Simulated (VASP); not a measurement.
**AlN: single point with r2SCAN+rVV10**

The system is AlN.

```xyz
2
Lattice="0.0000 2.1900 2.1900 2.1900 0.0000 2.1900 2.1900 2.1900 0.0000" Properties=species:S:1:pos:R:3 pbc="T T T"
Al    0.0000    0.0000    0.0000
N     1.0950    1.0950    1.0950
```

| Property | Result |
| --- | --- |
| Program | VASP 6.6.1 |
| Task | single point |
| Functional | r2SCAN |
| Dispersion | rVV10 |
| Potentials or basis | VASP PAW PBE potentials, release 64 (Al, N) |
| Cutoff | 660 eV |
| k mesh | 8 × 8 × 8 |
| Occupations | gaussian, width 0.1 eV |
| Spin | no spin polarisation |
| Dipole correction | no |
| Further INCAR settings | ALGO = Normal; EDIFF = 1e-06; NBANDS = 11 |

```json
{"Pressure": "-2.5 GPa", "Band gap on the k mesh": "3.88 eV (least direct gap 4.78 eV)"}
```

Levels at points of the mesh, in eV from the valence-band top:
```tsv
k point	band 1	band 2	band 3	band 4	band 5	band 6	band 7	band 8
(0.00, 0.00, 0.00)	-15.70	0.00	0.00	0.00	4.78	13.41	13.41	13.41
(0.50, 0.00, 0.00)	-13.71	-5.88	-0.49	-0.49	8.10	10.73	11.86	11.86
(0.50, 0.50, 0.00)	-13.08	-4.94	-1.80	-1.80	3.88	9.39	15.05	16.82
```

Wall time 110 s on 1 thread of Intel Xeon 8481C (shared host), peak memory 0.25 GiB.

Caveat: the PAW data sets were made with another functional, which shifts forces and pressure a little. A k mesh can miss the band edges.
